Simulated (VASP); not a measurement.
# B2H4CF6 in VASP: notebook

B2H4CF6 is run at these levels: r2SCAN+D3(BJ); tasks: single point.

All numbers are computed with VASP 6.6.1; they aren't measurements. Logs are shortened: lines on timing, memory, paths and dates and some standing lists are left out, and cuts for length are marked.

**1. The cell of the first run**

The cell holds an amorphous packing of atoms, 39 atoms: a = 8.393 Å, b = 8.393 Å, c = 8.393 Å, α = 90.00°, β = 90.00°, γ = 90.00°.

**2. Single point, r2SCAN+D3(BJ)**

Contents of POSCAR:

```
B2H4CF6
1.0
    8.3929220000      0.0000000000      0.0000000000
    0.0000000000      8.3929220000      0.0000000000
    0.0000000000      0.0000000000      8.3929220000
C H B F
3 12 6 18
Direct
    0.4756388776      0.4320902780      0.6389788920
    0.5932498837      0.0913031242      0.3540721575
    0.3723256334      0.2667366622      0.0249376796
    0.5549437967      0.4802499058      0.7281730963
    0.3487104968      0.4967757356      0.6832542945
    0.4819775520      0.2865271475      0.6144344008
    0.4757937700      0.4847775304      0.5140641126
    0.6891282917      0.1543562540      0.2798191142
    0.4578024197      0.1633400144      0.3285149082
    0.6003511054      0.0773151472      0.4860404994
    0.5831461319     -0.0233649258      0.3106546206
    0.4976216865      0.2247489015      0.0642446099
    0.3274902352      0.1934129735     -0.0717985941
    0.3974658647      0.3793672811     -0.0161683857
    0.2865748067      0.2779842348      0.1317896199
    0.6884968072      0.8735336752      0.9680180514
    0.9903463895      0.4956914886      0.4310298606
    0.8245995852      0.9196797015      0.5845639933
    0.1120229641      0.9695669756      0.2520218822
    0.9783124399      0.3274187464      0.8234915087
    0.5664534950      0.5546816711      0.2060188335
    0.5642730863      0.7821352325      0.9924433946
    0.8428173168      0.8530283017      0.9603806636
    0.6429465209      1.0217061472      0.9460948166
    1.0933141044      0.5177577011      0.5484025706
    1.0341928592      0.4444816716      0.3002887433
    0.8435322049      0.4684423375      0.4485922781
    0.8372054453      1.0616445619      0.6558145066
    0.9203945896      0.8541959523      0.4720286927
    0.7185697663      0.8307118784      0.6518468776
    0.0886580383      0.8207511043      0.2210076538
    0.0330635743      1.0824835498      0.1855849488
    0.2403453767      1.0117572879      0.3509504795
    0.8568410382      0.4448152860      0.8404105269
    1.0915030546      0.3200553991      0.7288522400
    0.9751669323      0.1992273966      0.9086227657
    0.6533362278      0.4559198811      0.1184569569
    0.6511915636      0.6737581977      0.2593256556
    0.4132529767      0.5348316117      0.2072698877
```

Contents of INCAR.step1:

```
ALGO = Normal
EDIFF = 1E-4
ENCUT = 520
GGA = PE
ISMEAR = -1
LASPH = T
LCHARG = F
LREAL = Auto
LWAVE = T
NBANDS = 109
NELM = 100
PREC = Accurate
SIGMA = 0.05
```

Contents of INCAR.step2:

```
ALGO = Normal
EDIFF = 1E-6
ENCUT = 520
ISIF = 2
ISMEAR = -1
ISTART = 1
IVDW = 12
LASPH = T
LCHARG = F
LMIXTAU = T
LREAL = Auto
LWAVE = F
METAGGA = R2SCAN
NBANDS = 109
NELM = 100
PREC = Accurate
SIGMA = 0.05
VDW_A1 = 0.49484001
VDW_A2 = 5.73083694
VDW_S6 = 1.0
VDW_S8 = 0.78981345
```

Contents of KPOINTS:

```
k-points
0
Gamma
  1 1 1
```

Potentials or basis: VASP PAW PBE potentials, release 64 (C, H, B, F).

The run is started by

```console
> cat potpaw_PBE.64/C/POTCAR potpaw_PBE.64/H/POTCAR potpaw_PBE.64/B/POTCAR potpaw_PBE.64/F/POTCAR > POTCAR
> cp INCAR.step1 INCAR
> mpirun -np 1 vasp_gam > vasp.out
> cp INCAR.step2 INCAR
> mpirun -np 1 vasp_gam > vasp.out
```

OUTCAR:

```text
EDIFF = 1E-6
   ENCUT = 520
   ISIF = 2
   ISMEAR = -1
   ISTART = 1
   IVDW = 12
   LASPH = T
   LREAL = Auto
   METAGGA = R2SCAN
   NELM = 100
   PREC = Accurate
 IVDW          = 12

 ion  position               nearest neighbor table
   1  0.476  0.432  0.639-   4 1.08   7 1.14   6 1.24   5 1.25
   2  0.593  0.091  0.354-  11 1.03  10 1.12   8 1.15   9 1.31
   3  0.372  0.267  0.025-  14 1.03  13 1.09  15 1.15  12 1.16
   4  0.555  0.480  0.728-   1 1.08
   5  0.349  0.497  0.683-   1 1.25
   6  0.482  0.287  0.614-   1 1.24
   7  0.476  0.485  0.514-   1 1.14
   8  0.689  0.154  0.280-   2 1.15
   9  0.458  0.163  0.329-   2 1.31
  10  0.600  0.077  0.486-   2 1.12
  11  0.583  0.977  0.311-   2 1.03
  12  0.498  0.225  0.064-   3 1.16
  13  0.327  0.193  0.928-   3 1.09
  14  0.397  0.379  0.984-   3 1.03
  15  0.287  0.278  0.132-   3 1.15
  16  0.688  0.874  0.968-  23 1.31  22 1.31  24 1.31
  17  0.990  0.496  0.431-  26 1.23  27 1.26  25 1.32
[... 8 lines left out ...]
  26  0.034  0.444  0.300-  17 1.23
  27  0.844  0.468  0.449-  17 1.26
[... 10 lines left out ...]
  38  0.651  0.674  0.259-  21 1.31
  39  0.413  0.535  0.207-  21 1.30

  LATTYP: Found a simple cubic cell.
 ALAT       =     8.3929220000

  Lattice vectors:

 A1 = (   8.3929220000,   0.0000000000,   0.0000000000)
 A2 = (   0.0000000000,   8.3929220000,   0.0000000000)
 A3 = (   0.0000000000,   0.0000000000,   8.3929220000)

Analysis of symmetry for initial positions (statically):
=====================================================================
 Subroutine PRICEL returns:
 Original cell was already a primitive cell.

 Routine SETGRP: Setting up the symmetry group for a
 simple cubic supercell.

 Subroutine GETGRP returns: Found  1 space group operations
 (whereof  1 operations were pure point group operations)
 out of a pool of 48 trial point group operations.

The static configuration has the point symmetry C_1 .

Analysis of symmetry for dynamics (positions and initial velocities):
=====================================================================
 Subroutine PRICEL returns:
 Original cell was already a primitive cell.

 Routine SETGRP: Setting up the symmetry group for a
 simple cubic supercell.

 Subroutine GETGRP returns: Found  1 space group operations
 (whereof  1 operations were pure point group operations)
[... 153 lines left out ...]
   LREAL  =      T    real-space projection
   EDIFFG = 0.1E-04   stopping-criterion for IOM
   NSW    =      0    number of steps for IOM
   IBRION =     -1    ionic relax: 0-MD 1-quasi-New 2-CG
   NFREE  =      0    steps in history (QN), initial steepest desc. (CG)
   ISIF   =      2    stress and relaxation
   ISYM   =      2    0-nonsym 1-usesym 2-fastsym
   POTIM  = 0.5000    time-step for ionic-motion
   TEBEG  =    0.0;   TEEND  =   0.0 temperature during run
   PSTRESS=    0.0 pullay stress
   NELECT =     168.0000    total number of electrons
   NUPDOWN=      -1.0000    fix difference up-down
   EMIN   =  10.00;   EMAX   =-10.00  energy-range for DOS
   EFERMI =   0.00;   METHOD = LEGACY
   ISMEAR =    -1;   SIGMA  =   0.05  broadening in eV -4-tet -1-fermi 0-gaus
   EFERMI_NEDOS =   21; number of points for ismear=-14 and -15
   IALGO  =     38    algorithm
   IMIX   =      4    mixing-type and parameters
     AMIX     =   0.40;   BMIX     =  1.00
     AMIX_MAG =   1.60;   BMIX_MAG =  1.00
  volume/ion in A,a.u.               =      15.16       102.30
  Fermi-wavevector in a.u.,A,eV,Ry     =   1.076295  2.033903 15.761143  1.158411
  Thomas-Fermi vector in A             =   2.212176
   LORBIT       =      0    0 simple, 1 ext, 2 COOP (PROOUT), +10 PAW based schemes
   METAGGA = R2SCAN    functional components
   LHFCALC =     F    Hartree Fock is set to
   AEXX    =    0.0000 exact exchange contribution
   IVDW    =    12    specifies the selected vdW correction
   LEPSILON=     F    determine dielectric tensor
   LRPA    =     F    only Hartree local field effects (RPA)
 non-spin polarized calculation
  energy-cutoff  :      520.00
  volume of cell :      591.21
 maximum number of plane-waves:      7948
 NGX is ok and might be reduce to    64
   NGX = 31   NGY = 31   NGZ = 31

 number of electron     167.9999988 magnetization

 Free energy of the ion-electron system (eV)
  ---------------------------------------------------
  ext. energy  EPLUGINS =         0.00000000
  ---------------------------------------------------
  free energy    TOTEN  =      -239.72540775 eV

  energy without entropy =     -239.72540775  energy(sigma->0) =     -239.72540775

 E-fermi :  -3.4114     XC(G=0):  -6.5607

 val. band max:       -4.7161789361   @ k =   0.0000   0.0000   0.0000
 cond. band min:       1.7200361472   @ k =   0.0000   0.0000   0.0000
 fundamental gap:      6.4362150833
 Fermi energy:        -3.4114333628

 k-point     1 :       0.0000    0.0000    0.0000
  band No.  band energies     occupation
      1     -30.9881      2.00000
      2     -30.8600      2.00000
      3     -30.6607      2.00000
      4     -30.5052      2.00000
      5     -30.4640      2.00000
      6     -30.3279      2.00000
[... 88 lines left out ...]
     95       4.5225      0.00000
     96       4.7909      0.00000
 [bands above 96 left out]

------------------------ aborting loop because EDIFF is reached ----------------------------------------

 Edisp (eV)   -0.65656

 E8    (eV) :    -0.1147

  FORCE on cell =-STRESS in cart. coord.  units (eV):
  Direction    XX          YY          ZZ          XY          YZ          ZX
  --------------------------------------------------------------------------------------
  -------------------------------------------------------------------------------------
  Total      -3.71903     3.68150     6.12098     9.79187    -3.91015    -5.62314
  in kB     -10.07862     9.97689    16.58792    26.53606   -10.59654   -15.23876
  external pressure =        5.50 kB  Pullay stress =        0.00 kB

 VOLUME and BASIS-vectors are now :
 -----------------------------------------------------------------------------
  energy-cutoff  :      520.00
  volume of cell :      591.21
      direct lattice vectors                 reciprocal lattice vectors
     8.392922000  0.000000000  0.000000000     0.119148015  0.000000000  0.000000000
     0.000000000  8.392922000  0.000000000     0.000000000  0.119148015  0.000000000
     0.000000000  0.000000000  8.392922000     0.000000000  0.000000000  0.119148015

 POSITION                                       TOTAL-FORCE (eV/Angst)
 -----------------------------------------------------------------------------------
      3.99200      3.62650      5.36290        -3.442561     -0.420134     -1.244683
      4.97910      0.76630      2.97170        -2.420905      3.705036     -0.291877
      3.12490      2.23870      0.20930         0.615219     -2.092013      2.365716
      4.65760      4.03070      6.11150         0.882221     -0.222349     -0.443606
      2.92670      4.16940      5.73450         2.367339     -2.437125     -0.821556
      4.04520      2.40480      5.15690        -0.555361      3.393426      1.222369
[... 31 lines left out ...]
      5.46540      5.65480      2.17650        -0.274968      1.032033      1.391725
      3.46840      4.48880      1.73960        -0.640966      0.637539      0.959113
 -----------------------------------------------------------------------------------
    total drift:                               -0.004839      0.001154      0.008618

  FREE ENERGIE OF THE ION-ELECTRON SYSTEM (eV)
  ---------------------------------------------------
  free  energy   TOTEN  =      -240.3819647210 eV

  energy  without entropy=     -240.3819647210  energy(sigma->0) =     -240.38196472
```

It took 3.5 min on 1 thread of Intel Xeon 6975P-C (Granite Rapids), shared host; peak memory 0.63 GiB.

Results:

| Quantity | Value |
| --- | --- |
| Free energy | -240.3820 eV |
| Pressure | 0.5 GPa |
| Largest force | 6.171 eV/Å |
| Band gap on the k mesh | 6.44 eV |
| Dispersion energy per atom | -0.017 eV |

Forces in eV/Å, atoms in the order of the input:
```
C   -3.443 -0.420 -1.245
C   -2.421  3.705 -0.292
C    0.615 -2.092  2.366
H    0.882 -0.222 -0.444
H    2.367 -2.437 -0.822
H   -0.555  3.393  1.222
H    0.854 -0.247  1.340
H   -0.932 -0.470  1.579
H    3.684 -1.904  0.638
H    0.453  0.751 -0.812
H   -0.531 -2.089 -1.073
H   -2.088  0.154 -0.390
H   -0.111 -0.177  0.151
H    0.003  2.192 -1.056
H    1.116 -0.399 -1.503
B   -0.475  1.881 -0.431
B    1.349 -0.538  2.956
B    1.010  0.515  0.315
B    3.100  0.779  1.789
B   -4.427  1.388  2.266
B    1.272 -0.663 -1.804
F    0.337 -1.665  0.021
F    0.119 -1.380  0.317
F    0.017  1.114 -0.195
F   -0.361  1.594 -0.581
F    3.141 -0.864 -5.242
F   -4.186  0.610  2.082
F    0.836 -0.297 -1.310
F   -0.778  1.235  0.923
F   -1.173 -1.403  0.118
F   -0.117 -1.073 -0.255
F   -0.884  0.778 -0.221
F   -2.185 -0.800 -1.261
F    2.749 -2.073 -0.626
F    2.933  1.042 -3.023
F   -1.297 -1.029  2.030
F    0.042 -0.560  0.121
F   -0.275  1.032  1.392
F   -0.641  0.638  0.959
```

Caveat: the k points lie up to 0.75 Å⁻¹ apart; the PAW data sets were made with another functional, which shifts forces and pressure a little.

[end of part 1 of 2]
